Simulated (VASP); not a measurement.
Write the native input for VASP 6.6.1 that does the following.

* Task: single point
* Functional: PBE
* Dispersion: D3(BJ)
* Potentials or basis: VASP PAW PBE potentials, release 64 (O, Hf_pv, Cl)
* Cutoff: 520 eV
* k mesh: 9 × 9 × 1
* Occupations: gaussian, width 0.05 eV
* Spin: collinear spin
* Starting moments: [0.0, 0.0, 0.0, 0.0, 0.0, 0.0, 1.0] μB
* Dipole correction: yes
* Further INCAR settings: ALGO = Normal; EDIFF = 1e-06; NBANDS = 38; NELMDL = -8

The structure of Hf2ClO4 lies in POSCAR:

```
Hf2ClO4
1.0
    3.5874453701      0.0000000000      0.0000000000
   -1.7937226850      3.1068188252      0.0000000000
    0.0000000000      0.0000000000     21.4612281329
O Hf Cl
4 2 1
Direct
    0.0000000000      0.0000000000      0.1863826234
    0.3333333333      0.6666666667      0.2546251504
    0.6666666667      0.3333333333      0.3182215794
    0.0000000000      0.0000000000      0.3895969085
    0.6666666667      0.3333333333      0.2205038869
    0.3333333333      0.6666666667      0.3527665830
    0.0000000000      0.3333333333      0.4921073513
```

These files were run (other wordings do the same):

INCAR

```
SYSTEM = Hf2ClO4
ALGO     = Normal         ! electronic algorithm
DIPOL    = 0.5 0.5 0.316
EDIFF    = 1E-6           ! SCF threshold, eV
ENCUT    = 520            ! plane-wave cutoff, eV
GGA      = PE             ! functional
GGA_COMPAT= .False.      
IDIPOL   = 3            
ISIF     = 2              ! what is computed and relaxed
ISMEAR   = 0              ! smearing method
ISPIN    = 2              ! spin polarisation
IVDW     = 12             ! dispersion correction
LASPH    = .True.         ! aspherical terms in the spheres
LCHARG   = .True.         ! write CHGCAR
LDIPOL   = .True.       
LELF     = .True.         ! ELF
LMAXMIX  = 4              ! l up to which the mixer works
LORBIT   = 11             ! projections on sites
LREAL    = .False.        ! projectors in reciprocal space
LVACPOTAV= .True.       
LVHAR    = .True.       
LWAVE    = .False.        ! write WAVECAR
MAGMOM   = 0 0 0 0 0 0 1  ! initial moments
NBANDS   = 38             ! bands
NELM     = 200            ! most SCF steps
NELMDL   = -8           
PREC     = Accurate       ! precision mode
SIGMA    = 0.05           ! smearing width, eV
```

KPOINTS

```
k-points
0
Gamma
  9 9 1
  0 0 0
```

Potentials or basis: VASP PAW PBE potentials, release 64 (O, Hf_pv, Cl).

Launch:

```sh
$ cat potpaw_PBE.64/O/POTCAR potpaw_PBE.64/Hf_pv/POTCAR potpaw_PBE.64/Cl/POTCAR > POTCAR
$ mpirun -np 1 vasp_std > vasp.out
```

It gave:

```yaml
Largest_force: 1.085 eV/Å
Band_gap_on_the_k_mesh: zero (filled and empty bands touch)
Net_moment: 1.00 μB per cell
Site_moments: O +0.00, +0.02, +0.17 (each value once); Hf -0.00, +0.01; Cl +0.60 μB
Valence_electrons_inside_the_program's_atomic_spheres: O 5.03, 5.13, 5.12, 4.99; Hf 8.18, 8.13; Cl 4.95
Dispersion_energy_per_atom: -0.163 eV
```

Caveat: spin-orbit coupling is left out, which moves the levels of the heavy elements.

It took 28 min on 1 thread of Oxide Virtual Turin-like Processor (shared host), peak memory 0.77 GiB.
